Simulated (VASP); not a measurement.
Input of a VASP 6.6.1 run:

INCAR

```
PREC = Accurate
ENCUT = 400
EDIFF = 1E-6
ISMEAR = 0
SIGMA = 0.03
LREAL = F
LASPH = T
NELM = 120
ALGO = Normal
ISIF = 2
LWAVE = F
LCHARG = F
LDIPOL = T
IDIPOL = 3
DIPOL = 0.5 0.5 0.287
GGA = CA
NBANDS = 18
GGA_COMPAT = F
NELMDL = -8
```

Contents of KPOINTS:

```
regular mesh
0
Gamma
  12 12 1
```

File POSCAR:

```
PtS2
1.0
    3.5131120067      0.0000000000      0.0000000000
   -1.7565560033      3.0424442441      0.0000000000
    0.0000000000      0.0000000000     28.7200000024
S Pt
2 1
Direct
    0.3333333333      0.6666666667      0.2443480906
    0.6666666667      0.3333333333      0.3287716866
    0.0000000000      0.0000000000      0.2865598886
```

Potentials or basis: VASP PAW LDA potentials, release 64 (S, Pt).

The run is started by

```sh
$ cat potpaw_LDA.64/S/POTCAR potpaw_LDA.64/Pt/POTCAR > POTCAR
$ mpirun -np 1 vasp_std > vasp.out
```

(1) Estimate the band gap on the k mesh.

Answers

(1) 1.77 eV (least direct gap 1.94 eV).

Caveat: spin-orbit coupling is left out, which moves the levels of the heavy elements.

The LDA single point behind this (3 atoms in its input) needed 2.9 min (wall time) on one MPI rank of Intel Xeon (Emerald Rapids). The host was shared with other jobs, which can slow a run.
